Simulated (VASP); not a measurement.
# BAs (R3m) in VASP: further runs, part 2 of 2

VASP 6.6.1. The steps go on from the part before.

### 3 Single point, r2SCAN (epitaxial 111 strain -1.6%)

File POSCAR:

```
BAs
1.0
    0.0312616785      2.3846202145      2.3846202145
    2.3846202145      0.0312616785      2.3846202145
    2.3846202145      2.3846202145      0.0312616785
B As
1 1
Direct
    0.0005681580      0.0005681580      0.0005681580
    0.2494318420      0.2494318420      0.2494318420
```

File INCAR.step1:

```
SYSTEM = BAs
ALGO     = Normal         ! electronic algorithm
EDIFF    = 1E-5           ! SCF threshold, eV
ENCUT    = 550            ! plane-wave cutoff, eV
GGA      = PE             ! functional
GGA_COMPAT= .False.      
ISMEAR   = 0              ! smearing method
LASPH    = .True.         ! aspherical terms in the spheres
LCHARG   = .False.        ! write CHGCAR
LREAL    = .False.        ! projectors in reciprocal space
LWAVE    = .True.         ! write WAVECAR
NBANDS   = 11             ! bands
NELM     = 120            ! most SCF steps
PREC     = Accurate       ! precision mode
SIGMA    = 0.01           ! smearing width, eV
```

File INCAR.step2:

```
SYSTEM = BAs
ALGO     = Normal         ! electronic algorithm
EDIFF    = 1E-6           ! SCF threshold, eV
ENCUT    = 550            ! plane-wave cutoff, eV
GGA_COMPAT= .False.      
ISIF     = 2              ! what is computed and relaxed
ISMEAR   = 0              ! smearing method
ISTART   = 1            
LASPH    = .True.         ! aspherical terms in the spheres
LCHARG   = .False.        ! write CHGCAR
LMIXTAU  = .True.       
LREAL    = .False.        ! projectors in reciprocal space
LWAVE    = .False.        ! write WAVECAR
METAGGA  = R2SCAN         ! meta-GGA
NBANDS   = 11             ! bands
NELM     = 120            ! most SCF steps
PREC     = Accurate       ! precision mode
SIGMA    = 0.01           ! smearing width, eV
```

File KPOINTS:

```
k-points
0
Gamma
  10 10 10
  0 0 0
```

Potentials or basis: VASP PAW PBE potentials, release 64 (B, As).

The run is started by

```bash
$ cat potpaw_PBE.64/B/POTCAR potpaw_PBE.64/As/POTCAR > POTCAR
$ cp INCAR.step1 INCAR
$ mpirun -np 1 vasp_std > vasp.out
$ cp INCAR.step2 INCAR
$ mpirun -np 1 vasp_std > vasp.out
```

OUTCAR:

```text
SYSTEM = BAs
   EDIFF = 1E-6
   ENCUT = 550
   ISIF = 2
   ISMEAR = 0
   ISTART = 1
   LASPH = .True.
   LREAL = .False.
   METAGGA = R2SCAN
   NELM = 120
   PREC = Accurate

 ion  position               nearest neighbor table
   1  0.001  0.001  0.001-   2 2.05   2 2.05   2 2.05   2 2.07
   2  0.249  0.249  0.249-   1 2.05   1 2.05   1 2.05   1 2.07

  LATTYP: Found a trigonal (rhomboedric) cell.
 ALAT       =     3.3725071427
 COS(alpha) =     0.5130656207

  Lattice vectors:

 A1 = (   0.0312616785,   2.3846202145,   2.3846202145)
 A2 = (   2.3846202145,   0.0312616785,   2.3846202145)
 A3 = (   2.3846202145,   2.3846202145,   0.0312616785)

Analysis of symmetry for initial positions (statically):
=====================================================================
 Subroutine PRICEL returns:
 Original cell was already a primitive cell.

 Routine SETGRP: Setting up the symmetry group for a
 trigonal (rhombohedral) supercell.

 Subroutine GETGRP returns: Found  6 space group operations
 (whereof  6 operations were pure point group operations)
 out of a pool of 12 trial point group operations.

The static configuration has the point symmetry C_3v.

Analysis of symmetry for dynamics (positions and initial velocities):
=====================================================================
 Subroutine PRICEL returns:
 Original cell was already a primitive cell.

 Routine SETGRP: Setting up the symmetry group for a
 trigonal (rhombohedral) supercell.

 Subroutine GETGRP returns: Found  6 space group operations
 (whereof  6 operations were pure point group operations)
 out of a pool of 12 trial point group operations.

The dynamic configuration has the point symmetry C_3v.

 Subroutine INISYM returns: Found  6 space group operations
 (whereof  6 operations are pure point group operations),
 and found     1 'primitive' translations

----------------------------------------------------------------------------------------

                                     Primitive cell

  volume of cell :      26.5866

  direct lattice vectors                    reciprocal lattice vectors
     0.031261679  2.384620214  2.384620214    -0.213845904  0.211078724  0.211078724
     2.384620214  0.031261679  2.384620214     0.211078724 -0.213845904  0.211078724
     2.384620214  2.384620214  0.031261679     0.211078724  0.211078724 -0.213845904

  length of vectors
     3.372507143  3.372507143  3.372507143     0.367203657  0.367203657  0.367203657

  position of ions in fractional coordinates (direct lattice)
     0.000568158  0.000568158  0.000568158
     0.249431842  0.249431842  0.249431842

  ion indices of the primitive-cell ions
   primitive index   ion index
                 1           1
                 2           2

----------------------------------------------------------------------------------------

 KPOINTS: k-points

Automatic generation of k-mesh.
 Grid dimensions read from file:
 generate k-points for:   10   10   10

 Generating k-lattice:

  Cartesian coordinates                     Fractional coordinates (reciprocal lattice)
    -0.021384590  0.021107872  0.021107872     0.100000000 -0.000000000 -0.000000000
     0.021107872 -0.021384590  0.021107872    -0.000000000  0.100000000 -0.000000000
[... 41 lines left out ...]
   number of dos      NEDOS =    301   number of ions     NIONS =      2
   total plane-waves  NPLWV =  21952
   dimension x,y,z NGX =    28 NGY =   28 NGZ =   28
   dimension x,y,z NGXF=    56 NGYF=   56 NGZF=   56
   ions per type =               1   1
   NGX,Y,Z   is equivalent  to a cutoff of  13.80, 13.80, 13.80 a.u.
   NGXF,Y,Z  is equivalent  to a cutoff of  27.60, 27.60, 27.60 a.u.
 SYSTEM =  BAs
   PREC   = accura    normal or accurate (medium, high low for compatibility)
   ISTART =      1    job   : 0-new  1-cont  2-samecut
   ICHARG =      0    charge: 1-file 2-atom 10-const
   ISPIN  =      1    spin polarized calculation?
   LNONCOLLINEAR =      F non collinear calculations
   LSORBIT =      F    spin-orbit coupling
   LASPH  =      T    aspherical Exc in radial PAW
   ENCUT  =  550.0 eV  40.42 Ry    6.36 a.u.   6.45  6.45  6.45*2*pi/ulx,y,z
   NELM   =    120;   NELMIN=  2; NELMDL=  0     # of ELM steps
   EDIFF  = 0.1E-05   stopping-criterion for ELM
   LREAL  =      F    real-space projection
   EDIFFG = 0.1E-04   stopping-criterion for IOM
   NSW    =      0    number of steps for IOM
   IBRION =     -1    ionic relax: 0-MD 1-quasi-New 2-CG
   NFREE  =      0    steps in history (QN), initial steepest desc. (CG)
   ISIF   =      2    stress and relaxation
   ISYM   =      2    0-nonsym 1-usesym 2-fastsym
   POTIM  = 0.5000    time-step for ionic-motion
   TEBEG  =    0.0;   TEEND  =   0.0 temperature during run
   PSTRESS=    0.0 pullay stress
   NELECT =       8.0000    total number of electrons
   NUPDOWN=      -1.0000    fix difference up-down
   EMIN   =  10.00;   EMAX   =-10.00  energy-range for DOS
   EFERMI =   0.00;   METHOD = LEGACY
   ISMEAR =     0;   SIGMA  =   0.01  broadening in eV -4-tet -1-fermi 0-gaus
   EFERMI_NEDOS =   21; number of points for ismear=-14 and -15
   IALGO  =     38    algorithm
   IMIX   =      4    mixing-type and parameters
     AMIX     =   0.40;   BMIX     =  1.00
     AMIX_MAG =   1.60;   BMIX_MAG =  1.00
  volume/ion in A,a.u.               =      13.29        89.71
  Fermi-wavevector in a.u.,A,eV,Ry     =   1.097027  2.073080 16.374171  1.203468
  Thomas-Fermi vector in A             =   2.233379
   LORBIT       =      0    0 simple, 1 ext, 2 COOP (PROOUT), +10 PAW based schemes
   METAGGA = R2SCAN    functional components
   LHFCALC =     F    Hartree Fock is set to
   AEXX    =    0.0000 exact exchange contribution
   IVDW    =     0    specifies the selected vdW correction
   LEPSILON=     F    determine dielectric tensor
   LRPA    =     F    only Hartree local field effects (RPA)
 non-spin polarized calculation
 Gauss-broadening in eV      SIGMA  =   0.01
  energy-cutoff  :      550.00
  volume of cell :       26.59
 maximum number of plane-waves:       791
 NGX is ok and might be reduce to    28
   NGX = 13   NGY = 13   NGZ = 13

 number of electron       8.0000000 magnetization

 Free energy of the ion-electron system (eV)
  ---------------------------------------------------
  ext. energy  EPLUGINS =         0.00000000
  ---------------------------------------------------
  free energy    TOTEN  =       -22.23755786 eV

  energy without entropy =      -22.23755786  energy(sigma->0) =      -22.23755786

 E-fermi :   6.4967     XC(G=0): -11.2457

 val. band max:        6.3625045545   @ k =   0.0000   0.0000   0.0000
 cond. band min:       7.6307120999   @ k =   0.4000   0.4000  -0.0000
 fundamental gap:      1.2682075454
 Fermi energy:         6.4966982787

 k-point     1 :       0.0000    0.0000    0.0000
  band No.  band energies     occupation
      1     -10.0932      2.00000
      2       6.1827      2.00000
      3       6.3625      2.00000
      4       6.3625      2.00000
      5       9.5246      0.00000
      6       9.8857      0.00000
      7       9.8857      0.00000
      8      11.8338      0.00000
      9      16.8298      0.00000
     10      19.8453      0.00000
     11      19.8453      0.00000
[... 309 lines left out ...]
 k-point    24 :       0.4000    0.3000   -0.0000
  band No.  band energies     occupation
      1      -7.2320      2.00000
      2      -0.5793      2.00000
      3       2.0759      2.00000
      4       2.4224      2.00000
      5       8.1382      0.00000
      6      10.1080      0.00000
      7      15.8397      0.00000
      8      16.1529      0.00000
      9      19.4865      0.00000
     10      23.0149      0.00000
     11      23.4245      0.00000

 [... further k-points ...]

------------------------ aborting loop because EDIFF is reached ----------------------------------------

  FORCE on cell =-STRESS in cart. coord.  units (eV):
  Direction    XX          YY          ZZ          XY          YZ          ZX
  --------------------------------------------------------------------------------------
  -------------------------------------------------------------------------------------
  Total        0.7800016      0.7800016      0.7800016     -0.3674203     -0.3674203     -0.3674203
  in kB       47.0049080     47.0049080     47.0049080    -22.1416949    -22.1416949    -22.1416949
  external PRESSURE =      47.0049080 kB  Pullay stress =       0.0000000 kB

 VOLUME and BASIS-vectors are now :
 -----------------------------------------------------------------------------
  energy-cutoff  :      550.00
  volume of cell :       26.59
      direct lattice vectors                 reciprocal lattice vectors
     0.031261679  2.384620214  2.384620214    -0.213845904  0.211078724  0.211078724
     2.384620214  0.031261679  2.384620214     0.211078724 -0.213845904  0.211078724
     2.384620214  2.384620214  0.031261679     0.211078724  0.211078724 -0.213845904

 POSITION                                       TOTAL-FORCE (eV/Angst)
 -----------------------------------------------------------------------------------
      0.00273      0.00273      0.00273         0.002404      0.002404      0.002404
      1.19740      1.19740      1.19740        -0.002404     -0.002404     -0.002404
 -----------------------------------------------------------------------------------
    total drift:                               -0.000273     -0.000273     -0.000273

  FREE ENERGIE OF THE ION-ELECTRON SYSTEM (eV)
  ---------------------------------------------------
  free  energy   TOTEN  =       -22.2375578628 eV

  energy  without entropy=      -22.2375578628  energy(sigma->0) =      -22.23755786
```

It took 2 min on 1 thread of Intel Xeon Platinum 8488C (Sapphire Rapids), shared host; peak memory 0.19 GiB.

What came out:

- Free energy: -22.2376 eV
- Pressure: 4.7 GPa
- Largest force: 0.004 eV/Å
- Band gap on the k mesh: 1.27 eV (least direct gap 3.16 eV)

Forces in eV/Å, atoms in the order of the input:
```
B    0.002  0.002  0.002
As  -0.002 -0.002 -0.002
```

Levels at points of the mesh, in eV from the valence-band top:
```tsv
k point	band 1	band 2	band 3	band 4	band 5	band 6	band 7	band 8
(0.00, 0.00, 0.00)	-16.46	-0.18	0.00	0.00	3.16	3.52	3.52	5.47
(0.50, 0.00, 0.00)	-13.29	-9.49	-2.12	-2.06	2.97	4.92	5.06	9.53
(0.50, 0.50, 0.00)	-11.86	-9.27	-4.58	-4.37	1.41	1.72	12.30	12.35
(0.50, 0.50, 0.50)	-13.49	-9.51	-1.90	-1.90	3.35	5.14	5.14	9.70
```

Caveat: the cell differs from its parent crystal (epitaxial 111 strain -1.6%); the cell stands under pressure; the PAW data sets were made with another functional, which shifts forces and pressure a little. A k mesh can miss the band edges.

### 4 Single point, HSE06 (epitaxial 111 strain -1.6%)

POSCAR is that of step 3.

File INCAR.step1:

```
SYSTEM = BAs
PREC = Accurate
ENCUT = 420
EDIFF = 1E-5
ISMEAR = 0
SIGMA = 0.01
LREAL = .FALSE.
LASPH = .TRUE.
NELM = 120
ALGO = Normal
ISIF = 2
LWAVE = .TRUE.
GGA = PE
NBANDS = 11
GGA_COMPAT = .FALSE.
```

File INCAR.step2:

```
SYSTEM = BAs
PREC = Accurate
ENCUT = 420
EDIFF = 1E-6
ISMEAR = 0
SIGMA = 0.01
LREAL = .FALSE.
LASPH = .TRUE.
NELM = 120
ALGO = Normal
ISIF = 2
LWAVE = .FALSE.
LCHARG = .TRUE.
GGA = PE
LHFCALC = .TRUE.
HFSCREEN = 0.2079
PRECFOCK = Normal
LELF = .TRUE.
LVHAR = .TRUE.
ISTART = 1
NBANDS = 11
GGA_COMPAT = .FALSE.
```

File KPOINTS:

```
Automatic mesh
0
G
  6 6 6
  0 0 0
```

The run is started by

```bash
$ cat potpaw_PBE.64/B/POTCAR potpaw_PBE.64/As/POTCAR > POTCAR
$ cp INCAR.step1 INCAR
$ mpirun -np 1 vasp_std > vasp.out
$ cp INCAR.step2 INCAR
$ mpirun -np 1 vasp_std > vasp.out
```

Run time: 10 min. Hardware: 1 thread of Intel Xeon Platinum 8488C (Sapphire Rapids), shared host; peak memory 0.25 GiB.

It converged, with:

| Item | Value |
| --- | --- |
| Free energy | -13.2293 eV |
| Pressure | 3.3 GPa |
| Largest force | 0.007 eV/Å |
| Band gap on the k mesh | 1.86 eV (least direct gap 3.83 eV) |

Forces in eV/Å, atoms in the order of the input:
```
B    0.004  0.004  0.004
As  -0.004 -0.004 -0.004
```

Stress tensor (GPa, compression positive):
```
 3.27 -2.21 -2.21
-2.21  3.27 -2.21
-2.21 -2.21  3.27
```

Levels at points of the mesh, in eV from the valence-band top:
```tsv
k point	band 1	band 2	band 3	band 4	band 5	band 6	band 7	band 8
(0.00, 0.00, 0.00)	-17.26	-0.17	0.00	0.00	3.83	4.20	4.20	6.21
(0.50, 0.00, 0.00)	-13.91	-9.95	-2.17	-2.11	3.56	5.55	5.71	9.96
(0.50, 0.50, 0.00)	-12.42	-9.69	-4.74	-4.52	1.88	2.18	13.08	13.13
(0.50, 0.50, 0.50)	-14.12	-9.96	-1.95	-1.95	3.95	5.78	5.78	10.14
```

Caveat: the cell differs from its parent crystal (epitaxial 111 strain -1.6%); the cell stands under pressure; the PAW data sets were made with another functional, which shifts forces and pressure a little.

### 5 The runs side by side

| level | k mesh | cutoff (eV) | smearing | grid for exact exchange (PRECFOCK) | share of exact exchange | screening parameter | gap on the mesh (eV) | pressure (GPa) | largest force (eV/Å) |
| --- | --- | --- | --- | --- | --- | --- | --- | --- | --- |
| PBE | 10 × 10 × 10 | 500 | fermi-dirac 0.02 eV | - | - | - | 1.08 | 7.3 | 0.02 |
| r2SCAN | 10 × 10 × 10 | 550 | gaussian 0.01 eV | - | - | - | 1.27 | 4.7 | - |
| HSE06 | 6 × 6 × 6 | 420 | gaussian 0.01 eV | Normal | 0.25 | 0.2079 1/Å | 1.86 | 3.3 | 0.01 |

Alike in all rows: task single point; potentials or basis VASP PAW PBE potentials, release 64 (B, As); no spin polarisation; cell as given.

Caveats: the cell stands under pressure; the PAW data sets were made with another functional, which shifts forces and pressure a little (at least some runs).

Absolute energies hang on the potentials; compare differences alone.
